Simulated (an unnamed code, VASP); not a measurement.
## KTaO3 in VASP and in the unnamed code

INCAR

```
PREC = Accurate ; ENCUT = 520
EDIFF = 1E-7 ; ISMEAR = -1
SIGMA = 0.02 ; LREAL = False
LASPH = True ; NELM = 120
ALGO = Normal ; ISIF = 2
LWAVE = False ; LCHARG = False
GGA = PS ; IBRION = 2
NSW = 80 ; EDIFFG = -0.015
GGA_COMPAT = False ; NELMIN = 4
```

KPOINTS

```
regular mesh
0
Gamma
  6 6 6
```

The input POSCAR:

```
KTaO3
1.0
    4.0147133525      0.0000000000      0.0000000000
    0.0000000000      4.0147133525      0.0000000000
    0.0000000000      0.0000000000      4.0147133525
K Ta O
1 1 3
Direct
    0.5000000000      0.5000000000      0.5000000000
    0.0000000000      0.0000000000      0.0000000000
    0.5000000000      0.0000000000      0.0000000000
    0.0000000000      0.5000000000      0.0000000000
    0.0000000000      0.0000000000      0.5000000000
```

Input for the unnamed code:

```yaml
crystal:
  lattice:
    - [4.0147133525, 0.0, 0.0]
    - [0.0, 4.0147133525, 0.0]
    - [0.0, 0.0, 4.0147133525]
  atoms:
    - { symbol: K, position: [0.5, 0.5, 0.5] }
    - { symbol: Ta, position: [0.0, 0.0, 0.0] }
    - { symbol: O, position: [0.5, 0.0, 0.0] }
    - { symbol: O, position: [0.0, 0.5, 0.0] }
    - { symbol: O, position: [0.0, 0.0, 0.5] }
kpoints:
  mp_grid: { grid: [6, 6, 6] }
scf:
  occupations: { method: fermi_dirac, width: 0.02 }
hamiltonian:
  xc: pbesol
  pseudopotentials: { kind: paw }
output:
  forces: true
  stress: true
  populations: true
  efg:
    quadrupole_moments_barn: { K: 0.0603, Ta: 3.17, O: -0.02558 }
    contact_densities: true
relax:
  f_tol: 0.015
  max_steps: 60
```

Alike in both runs: task relaxation of the atoms; functional PBEsol; k mesh 6 × 6 × 6; occupations fermi-dirac, width 0.02 eV; no spin polarisation.

|  | VASP | unnamed code |
| --- | --- | --- |
| version | VASP 6.6.1 | unnamed code |
| potentials or method | VASP PAW PBE potentials, release 64 (K_sv, Ta_pv, O) | plane-wave PAW, scalar-relativistic |
| plane-wave cutoff (eV) | 520 | 420 |
| valence electrons in the cell | 38 | 40 |

The unnamed code gave:

```
gap on the k mesh at the Fermi level, each at its own relaxed structure (eV) : 2.09
```

Question: Estimate VASP's values.

Answer: gap on the k mesh at the Fermi level, each at its own relaxed structure (eV): 2.04.

VASP's potentials were made for PBE, not for PBEsol. VASP's potentials hold 38 valence electrons a cell and the unnamed code's 40, so a difference there can come from the potentials and not from the codes. The unnamed code's warnings: stress scf threshold loose.

Spin-orbit coupling is off throughout. Noted on VASP's run: the relaxation stopped at its first step, so nothing moved.

How long it took:

- unnamed code: 9.5 s of wall time on 1 thread of an Intel Xeon at 2.6 GHz (Ice Lake), started by `dft run input.yaml --threads 1 --pin off --max-ram 2560MiB --backend cpu --events-out ev --progress --plain --runs-dir out`.

Each time is that of a single run on a host shared with other jobs, which can slow it. The unnamed code's time covers its whole relaxation. The unnamed code was a development build. These times show the scale of the cost.
